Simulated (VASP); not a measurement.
Wanted: the native input for a VASP 6.6.1 run.

```yaml
Task: single point
Functional: PBE
Dispersion: D3(BJ)
Potentials_or_basis: VASP PAW PBE potentials, release 64 (W_sv, Se)
Cutoff: 400 eV
k_mesh: 12 × 12 × 1
Occupations: methfessel-paxton, width 0.1 eV
Spin: no spin polarisation
Dipole_correction: yes
Further_INCAR_settings: ALGO = Normal; EDIFF = 1e-06; NBANDS = 35; NELMDL = -8
```

The structure of WSe2 lies in POSCAR:

```
WSe2
1.0
    3.2437930916      0.0000000000      0.0000000000
   -1.6218965458      2.8092072219      0.0000000000
    0.0000000000      0.0000000000     24.4567227033
W Se
2 4
Direct
    0.0000000000      0.0000000000      0.2551110691
    0.0000000000      0.0000000000      0.5122330649
    0.3333333333      0.6666666667      0.3262236502
    0.6666666667      0.3333333333      0.1839984880
    0.3333333333      0.6666666667      0.5833456460
    0.6666666667      0.3333333333      0.4411204838
```

The input as run:

INCAR

```
PREC = Accurate ; ENCUT = 400
EDIFF = 1E-6 ; ISMEAR = 1
SIGMA = 0.1 ; LREAL = False
LASPH = True ; NELM = 120
ALGO = Normal ; ISIF = 2
LWAVE = False ; LCHARG = False
LDIPOL = True ; IDIPOL = 3
DIPOL = 0.5 0.5 0.384 ; GGA = PE
IVDW = 12 ; NBANDS = 35
GGA_COMPAT = False ; NELMDL = -8
```

KPOINTS

```
regular mesh
0
Gamma
  12 12 1
```

Potentials or basis: VASP PAW PBE potentials, release 64 (W_sv, Se).

Run with:

```console
$ cat potpaw_PBE.64/W_sv/POTCAR potpaw_PBE.64/Se/POTCAR > POTCAR
$ mpirun -np 1 vasp_std > vasp.out
```

It gave:

* Largest force: 0.251 eV/Å
* Band gap on the k mesh: zero (bands 26 and 27 overlap by 0.16 eV)
* Dispersion energy per atom: -0.417 eV

Caveat: spin-orbit coupling is left out, which moves the levels of the heavy elements.

It took 3.4 min on 1 thread of Intel Xeon 8481C, with other jobs on the host, peak memory 0.34 GiB.
